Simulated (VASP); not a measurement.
# SiGe in VASP: further runs, part 2 of 2

VASP 6.6.1.

## Step 4: Single point, PBE

This run uses another cell than the first one.

File INCAR:

```
SYSTEM = SiGe
ALGO = Normal
DIPOL = 0.5 0.5 0.500
EDIFF = 1E-6
ENCUT = 410
GGA = PE
GGA_COMPAT = .FALSE.
IDIPOL = 3
ISIF = 2
ISMEAR = 0
LASPH = .TRUE.
LCHARG = .FALSE.
LDIPOL = .TRUE.
LREAL = .FALSE.
LWAVE = .FALSE.
NBANDS = 16
NELM = 120
NELMDL = -8
PREC = Accurate
SIGMA = 0.1
```

File KPOINTS:

```
k-points
0
G
  12 12 1
  0 0 0
```

File POSCAR:

```
SiGe
1.0
    3.9470000000      0.0000000000      0.0000000000
   -1.9735000000      3.4182022688      0.0000000000
    0.0000000000      0.0000000000     28.0000000000
Si Ge
1 1
Direct
    0.3333333333      0.6666666667      0.5127500000
    0.6666666667      0.3333333333      0.4872500000
```

Potentials or basis: VASP PAW PBE potentials, release 64 (Si, Ge_d).

Command:

```console
$ cat potpaw_PBE.64/Si/POTCAR potpaw_PBE.64/Ge_d/POTCAR > POTCAR
$ mpirun -np 1 vasp_std > vasp.out
```

OUTCAR:

```text
SYSTEM = SiGe
   EDIFF = 1E-6
   ENCUT = 410
   GGA = PE
   ISIF = 2
   ISMEAR = 0
   LASPH = .TRUE.
   LREAL = .FALSE.
   NELM = 120
   NELMDL = -8
   PREC = Accurate

 ion  position               nearest neighbor table
   1  0.333  0.667  0.513-   2 2.39   2 2.39   2 2.39
   2  0.667  0.333  0.487-   1 2.39   1 2.39   1 2.39

  LATTYP: Found a hexagonal cell.
 ALAT       =     3.9470000000
 C/A-ratio  =     7.0939954396

  Lattice vectors:

 A1 = (   3.9470000000,   0.0000000000,   0.0000000000)
 A2 = (  -1.9735000000,   3.4182022688,   0.0000000000)
 A3 = (   0.0000000000,   0.0000000000,  28.0000000000)

Analysis of symmetry for initial positions (statically):
=====================================================================
 Subroutine PRICEL returns:
 Original cell was already a primitive cell.

 Routine SETGRP: Setting up the symmetry group for a
 hexagonal supercell.

 Subroutine GETGRP returns: Found  6 space group operations
 (whereof  6 operations were pure point group operations)
 out of a pool of 24 trial point group operations.

The static configuration has the point symmetry C_3v.

Analysis of symmetry for dynamics (positions and initial velocities):
=====================================================================
 Subroutine PRICEL returns:
 Original cell was already a primitive cell.

 Routine SETGRP: Setting up the symmetry group for a
 hexagonal supercell.

 Subroutine GETGRP returns: Found  6 space group operations
 (whereof  6 operations were pure point group operations)
 out of a pool of 24 trial point group operations.

The dynamic configuration has the point symmetry C_3v.

 Subroutine INISYM returns: Found  6 space group operations
 (whereof  6 operations are pure point group operations),
 and found     1 'primitive' translations

----------------------------------------------------------------------------------------
[... 112 lines left out ...]
   GGA     = PE    functional components
   LHFCALC =     F    Hartree Fock is set to
   AEXX    =    0.0000 exact exchange contribution
   IVDW    =     0    specifies the selected vdW correction
   LEPSILON=     F    determine dielectric tensor
   LRPA    =     F    only Hartree local field effects (RPA)
 non-spin polarized calculation
 Gauss-broadening in eV      SIGMA  =   0.10
  energy-cutoff  :      410.00
  volume of cell :      377.77
 maximum number of plane-waves:      7209
 NGX is ok and might be reduce to    28
   NGX = 13   NGY = 13   NGZ = 93

 dipolmoment           0.000000      0.000000     -0.000003 electrons x Angstroem

 number of electron      17.9999984 magnetization

 dipolmoment           0.000000      0.000000      0.008350 electrons x Angstroem

 Free energy of the ion-electron system (eV)
  ---------------------------------------------------
  ext. energy  EPLUGINS =         0.00000000
  ---------------------------------------------------
  free energy    TOTEN  =        -8.73636145 eV

  energy without entropy =       -8.73479598  energy(sigma->0) =       -8.73557871

 E-fermi :  -3.4570     XC(G=0):  -1.6311

 val. band max:       -3.4602718668   @ k =   0.3333   0.3333   0.0000
 cond. band min:      -3.4536402078   @ k =   0.3333   0.3333   0.0000
 fundamental gap:      0.0066316591
 Fermi energy:        -3.4569560374

 k-point     1 :       0.0000    0.0000    0.0000
  band No.  band energies     occupation
      1     -27.6750      2.00000
      2     -27.6435      2.00000
      3     -27.6435      2.00000
      4     -27.5807      2.00000
      5     -27.5807      2.00000
      6     -14.3526      2.00000
[... 338 lines left out ...]
      3     -27.6451      2.00000
      4     -27.5781      2.00000
      5     -27.5746      2.00000
      6     -11.6251      2.00000
[... 8 lines left out ...]
     15       3.4104      0.00000
     16       3.5851      0.00000

------------------------ aborting loop because EDIFF is reached ----------------------------------------

 vacuum level on the upper side and lower side of the slab       (xc-potential included)         0.047        -0.063

  FORCE on cell =-STRESS in cart. coord.  units (eV):
  Direction    XX          YY          ZZ          XY          YZ          ZX
  --------------------------------------------------------------------------------------
  -------------------------------------------------------------------------------------
  Total       -0.5302472     -0.5302472     -0.4061366      0.0000000      0.0000000      0.0000000
  in kB       -2.2488788     -2.2488788     -1.7225021      0.0000000      0.0000000      0.0000000
  external PRESSURE =      -2.0734199 kB  Pullay stress =       0.0000000 kB

 VOLUME and BASIS-vectors are now :
 -----------------------------------------------------------------------------
  energy-cutoff  :      410.00
  volume of cell :      377.77
      direct lattice vectors                 reciprocal lattice vectors
     3.947000000  0.000000000  0.000000000     0.253356980  0.146275721  0.000000000
    -1.973500000  3.418202269  0.000000000     0.000000000  0.292551441  0.000000000
     0.000000000  0.000000000 28.000000000     0.000000000  0.000000000  0.035714286

 POSITION                                       TOTAL-FORCE (eV/Angst)
 -----------------------------------------------------------------------------------
     -0.00000      2.27880     14.35700        -0.000000     -0.000000     -0.489978
      1.97350      1.13940     13.64300         0.000000      0.000000      0.489978
 -----------------------------------------------------------------------------------
    total drift:                                0.000002     -0.000001      0.000396

  FREE ENERGIE OF THE ION-ELECTRON SYSTEM (eV)
  ---------------------------------------------------
  free  energy   TOTEN  =        -8.7363614495 eV

  energy  without entropy=       -8.7347959783  energy(sigma->0) =       -8.73557871

 vacuum level on the upper side and lower side of the slab         1.150         1.037
```

OSZICAR:

```text
N       E                     dE             d eps       ncg     rms          rms(c)
DAV:   1     0.762736046083E+02    0.76274E+02   -0.72041E+03   760   0.752E+02
DAV:   2    -0.164700161540E+01   -0.77921E+02   -0.75473E+02   752   0.175E+02
DAV:   3    -0.862119586149E+01   -0.69742E+01   -0.69519E+01   824   0.645E+01
[... 16 lines left out ...]
DAV:  20    -0.873629536392E+01   -0.52238E-04   -0.24867E-06   664   0.674E-03    0.102E-03
DAV:  21    -0.873634420848E+01   -0.48845E-04   -0.37019E-06   608   0.488E-03    0.693E-04
DAV:  22    -0.873634940895E+01   -0.52005E-05   -0.72896E-08   656   0.127E-03    0.486E-04
DAV:  23    -0.873636047815E+01   -0.11069E-04   -0.36630E-07   632   0.172E-03    0.738E-04
DAV:  24    -0.873636144948E+01   -0.97134E-06   -0.19430E-08   664   0.726E-04
   1 F= -.87363614E+01 E0= -.87355787E+01  d E =-.156547E-02
```

stdout:

```text
POSCAR found type information on POSCAR SiGe
 POSCAR found :  2 types and       2 ions
 scaLAPACK will be used
 LDA part: xc-table for (Slater+PW92), standard interpolation
 POSCAR, INCAR and KPOINTS ok, starting setup
 FFT: planning ... GRIDC
 FFT: planning ... GRID_SOFT
 FFT: planning ... GRID
 WAVECAR not read
 entering main loop
```

Run time: 2.7 min. Hardware: 1 thread of Intel Xeon 8481C, shared host; peak memory 0.41 GiB.

Results:

| Property | Result |
| --- | --- |
| Free energy | -8.7364 eV |
| Largest force | 0.490 eV/Å |
| Band gap on the k mesh | 0.01 eV |

Forces in eV/Å, atoms in the order of the input:
```
Si   0.000  0.000 -0.490
Ge   0.000  0.000  0.490
```

Levels at points of the mesh, in eV from the valence-band top:
| k point | band 7 | band 8 | band 9 | band 10 | band 11 | band 12 |
| --- | --- | --- | --- | --- | --- | --- |
| (0.00, 0.00, 0.00) | -3.32 | -0.42 | -0.42 | 1.48 | 2.19 | 3.73 |
| (0.50, 0.00, 0.00) | -6.88 | -1.91 | -1.09 | 0.63 | 1.76 | 5.35 |

Caveat: semilocal functionals underestimate gaps, and a narrow one can read as zero.

## Step 5: Single point, PBE

This run uses another cell than the first one.

File INCAR:

```
SYSTEM = SiGe
PREC = Accurate
ENCUT = 410
EDIFF = 1E-6
ISMEAR = 0
SIGMA = 0.1
LREAL = .False.
LASPH = .True.
NELM = 120
ALGO = Normal
ISIF = 2
LWAVE = .False.
LCHARG = .False.
LDIPOL = .True.
IDIPOL = 3
DIPOL = 0.5 0.5 0.500
GGA = PE
NBANDS = 16
GGA_COMPAT = .False.
NELMDL = -8
```

File KPOINTS:

```
regular mesh
0
Gamma
  12 12 1
  0 0 0
```

File POSCAR:

```
SiGe
1.0
    3.9470000000      0.0000000000      0.0000000000
   -1.9735000000      3.4182022688      0.0000000000
    0.0000000000      0.0000000000     28.0000000000
Si Ge
1 1
Direct
    0.3333333333      0.6666666667      0.5178571429
    0.6666666667      0.3333333333      0.4821428571
```

Potentials or basis: VASP PAW PBE potentials, release 64 (Si, Ge_d).

Command:

```console
$ cat potpaw_PBE.64/Si/POTCAR potpaw_PBE.64/Ge_d/POTCAR > POTCAR
$ mpirun -np 1 vasp_std > vasp.out
```

OUTCAR:

```text
SYSTEM = SiGe
   PREC = Accurate
   ENCUT = 410
   EDIFF = 1E-6
   ISMEAR = 0
   LREAL = .False.
   LASPH = .True.
   NELM = 120
   ISIF = 2
   GGA = PE
   NELMDL = -8

 ion  position               nearest neighbor table
   1  0.333  0.667  0.518-   2 2.49   2 2.49   2 2.49
   2  0.667  0.333  0.482-   1 2.49   1 2.49   1 2.49

  LATTYP: Found a hexagonal cell.
 ALAT       =     3.9470000000
 C/A-ratio  =     7.0939954396

  Lattice vectors:

 A1 = (   3.9470000000,   0.0000000000,   0.0000000000)
 A2 = (  -1.9735000000,   3.4182022688,   0.0000000000)
 A3 = (   0.0000000000,   0.0000000000,  28.0000000000)

Analysis of symmetry for initial positions (statically):
=====================================================================
 Subroutine PRICEL returns:
 Original cell was already a primitive cell.

 Routine SETGRP: Setting up the symmetry group for a
 hexagonal supercell.

 Subroutine GETGRP returns: Found  6 space group operations
 (whereof  6 operations were pure point group operations)
 out of a pool of 24 trial point group operations.

The static configuration has the point symmetry C_3v.

Analysis of symmetry for dynamics (positions and initial velocities):
=====================================================================
 Subroutine PRICEL returns:
 Original cell was already a primitive cell.

 Routine SETGRP: Setting up the symmetry group for a
 hexagonal supercell.

 Subroutine GETGRP returns: Found  6 space group operations
 (whereof  6 operations were pure point group operations)
 out of a pool of 24 trial point group operations.

The dynamic configuration has the point symmetry C_3v.

 Subroutine INISYM returns: Found  6 space group operations
 (whereof  6 operations are pure point group operations),
 and found     1 'primitive' translations

----------------------------------------------------------------------------------------
[... 112 lines left out ...]
   GGA     = PE    functional components
   LHFCALC =     F    Hartree Fock is set to
   AEXX    =    0.0000 exact exchange contribution
   IVDW    =     0    specifies the selected vdW correction
   LEPSILON=     F    determine dielectric tensor
   LRPA    =     F    only Hartree local field effects (RPA)
 non-spin polarized calculation
 Gauss-broadening in eV      SIGMA  =   0.10
  energy-cutoff  :      410.00
  volume of cell :      377.77
 maximum number of plane-waves:      7209
 NGX is ok and might be reduce to    28
   NGX = 13   NGY = 13   NGZ = 93

 dipolmoment           0.000000      0.000000     -0.000885 electrons x Angstroem

 number of electron      17.9999985 magnetization

 dipolmoment           0.000000      0.000000      0.009383 electrons x Angstroem

 Free energy of the ion-electron system (eV)
  ---------------------------------------------------
  ext. energy  EPLUGINS =         0.00000000
  ---------------------------------------------------
  free energy    TOTEN  =        -8.41942821 eV

  energy without entropy =       -8.41263609  energy(sigma->0) =       -8.41603215

 E-fermi :  -3.2080     XC(G=0):  -1.6603

 val. band max:       -3.2083097102   @ k =   0.0833  -0.0000   0.0000
 cond. band min:      -3.1478428842   @ k =   0.3333   0.2500   0.0000
 fundamental gap:      0.0604668260
 Fermi energy:        -3.2079682637

 k-point     1 :       0.0000    0.0000    0.0000
  band No.  band energies     occupation
      1     -27.4134      2.00000
      2     -27.3855      2.00000
      3     -27.3855      2.00000
      4     -27.3034      2.00000
      5     -27.3034      2.00000
      6     -13.6888      2.00000
[... 338 lines left out ...]
      3     -27.3873      2.00000
      4     -27.3008      2.00000
      5     -27.2982      2.00000
      6     -11.0129      2.00000
[... 8 lines left out ...]
     15       3.8583      0.00000
     16       4.2796      0.00000

------------------------ aborting loop because EDIFF is reached ----------------------------------------

 vacuum level on the upper side and lower side of the slab       (xc-potential included)         0.053        -0.070

  FORCE on cell =-STRESS in cart. coord.  units (eV):
  Direction    XX          YY          ZZ          XY          YZ          ZX
  --------------------------------------------------------------------------------------
  -------------------------------------------------------------------------------------
  Total       -1.3105394     -1.3105394     -1.7202872      0.0000000      0.0000000      0.0000000
  in kB       -5.5582458     -5.5582458     -7.2960637      0.0000000      0.0000000      0.0000000
  external PRESSURE =      -6.1375184 kB  Pullay stress =       0.0000000 kB

 VOLUME and BASIS-vectors are now :
 -----------------------------------------------------------------------------
  energy-cutoff  :      410.00
  volume of cell :      377.77
      direct lattice vectors                 reciprocal lattice vectors
     3.947000000  0.000000000  0.000000000     0.253356980  0.146275721  0.000000000
    -1.973500000  3.418202269  0.000000000     0.000000000  0.292551441  0.000000000
     0.000000000  0.000000000 28.000000000     0.000000000  0.000000000  0.035714286

 POSITION                                       TOTAL-FORCE (eV/Angst)
 -----------------------------------------------------------------------------------
     -0.00000      2.27880     14.50000         0.000000     -0.000000     -1.662377
      1.97350      1.13940     13.50000        -0.000000      0.000000      1.662377
 -----------------------------------------------------------------------------------
    total drift:                                0.000002     -0.000001      0.000966

  FREE ENERGIE OF THE ION-ELECTRON SYSTEM (eV)
  ---------------------------------------------------
  free  energy   TOTEN  =        -8.4194282119 eV

  energy  without entropy=       -8.4126360921  energy(sigma->0) =       -8.41603215

 vacuum level on the upper side and lower side of the slab         1.123         0.997
```

OSZICAR:

```text
N       E                     dE             d eps       ncg     rms          rms(c)
DAV:   1     0.759824973184E+02    0.75982E+02   -0.71485E+03   744   0.749E+02
DAV:   2    -0.119037671873E+01   -0.77173E+02   -0.74542E+02   736   0.174E+02
DAV:   3    -0.837291687378E+01   -0.71825E+01   -0.71611E+01   864   0.650E+01
[... 17 lines left out ...]
DAV:  21    -0.841939330832E+01   -0.51507E-04   -0.30140E-06   672   0.445E-03    0.861E-04
DAV:  22    -0.841941551246E+01   -0.22204E-04   -0.76894E-07   736   0.236E-03    0.483E-04
DAV:  23    -0.841942461696E+01   -0.91045E-05   -0.28114E-07   664   0.163E-03    0.277E-04
DAV:  24    -0.841942721490E+01   -0.25979E-05   -0.40799E-08   648   0.836E-04    0.142E-04
DAV:  25    -0.841942821193E+01   -0.99703E-06   -0.98709E-09   584   0.663E-04
   1 F= -.84194282E+01 E0= -.84160322E+01  d E =-.679212E-02
```

stdout:

```text
POSCAR found type information on POSCAR SiGe
 POSCAR found :  2 types and       2 ions
 scaLAPACK will be used
 LDA part: xc-table for (Slater+PW92), standard interpolation
 POSCAR, INCAR and KPOINTS ok, starting setup
 FFT: planning ... GRIDC
 FFT: planning ... GRID_SOFT
 FFT: planning ... GRID
 WAVECAR not read
 entering main loop
```

Run time: 2.3 min. Hardware: 1 thread of Intel Xeon 8481C, shared host; peak memory 0.41 GiB.

Results:

```yaml
Free_energy: -8.4194 eV
Largest_force: 1.662 eV/Å
Band_gap_on_the_k_mesh: zero (bands 9 and 10 overlap by 0.52 eV)
```

Forces in eV/Å, atoms in the order of the input:
```
Si   0.000  0.000 -1.662
Ge   0.000  0.000  1.662
```

## Step 6: Overview

| cell | gap on the mesh (eV) | largest force (eV/Å) |
| --- | --- | --- |
| a = 3.845, b = 3.845, c = 28.000 Å, angles 90.0, 90.0, 120.0°, 2 atoms, atomic positions A | 0.01 | 0.18 |
| a = 3.997, b = 3.997, c = 28.000 Å, angles 90.0, 90.0, 120.0°, 2 atoms, atomic positions B | 0.01 | 0.24 |
| a = 3.947, b = 3.947, c = 28.000 Å, angles 90.0, 90.0, 120.0°, 2 atoms, atomic positions C | 0.01 | 0.49 |
| a = 3.947, b = 3.947, c = 28.000 Å, angles 90.0, 90.0, 120.0°, 2 atoms, atomic positions D | none | 1.66 |

Alike in all rows: task single point; level PBE; potentials or basis VASP PAW PBE potentials, release 64 (Si, Ge_d); no spin polarisation; k mesh 12 × 12 × 1; cutoff (eV) 410; smearing gaussian 0.1 eV.

Caveats: semilocal functionals underestimate gaps, and a narrow one can read as zero (at least some runs).

Total energies depend on the potentials used, so only differences within one code and one set of settings carry meaning.

The gap in the log of VASP goes by the Fermi energy; the results here count the filled bands.